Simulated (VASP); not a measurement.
Ag, 4 atoms in the cell. The typed cell holds 4 atoms: a = 2.886 Å, b = 2.874 Å, c = 10.000 Å, α = 89.79°, β = 89.43°, γ = 119.57°.  This cell differs from its parent crystal: equal xy, yz and zx shear strains of +1 %.

| Quantity | Value |
| --- | --- |
| Program | VASP 6.6.1 |
| Task | electric field gradients |
| Functional | PBE |
| Potentials or basis | VASP PAW PBE potentials, release 64 (Ag) |
| Cutoff | 400 eV |
| k mesh | 14 × 14 × 4 |
| Occupations | fermi-dirac, width 0.08 eV |
| Spin | no spin polarisation |
| Dipole correction | no |
| Further INCAR settings | ALGO = Normal; EDIFF = 1e-08; NBANDS = 30 |

Potentials or basis: VASP PAW PBE potentials, release 64 (Ag).

Run with:

```sh
$ cat potpaw_PBE.64/Ag/POTCAR > POTCAR
$ mpirun -np 1 vasp_std > vasp.out
```

Hardware: 1 thread of Intel(R) Xeon(R) Platinum 8488C (Sapphire Rapids), on a shared host.

Question: Estimate the wall time of this run.

Answer: Run time: 7.8 min on 1 thread of Intel(R) Xeon(R) Platinum 8488C (Sapphire Rapids) (shared host), peak memory 0.49 GiB. Counts: scf iterations 13, k points 396.
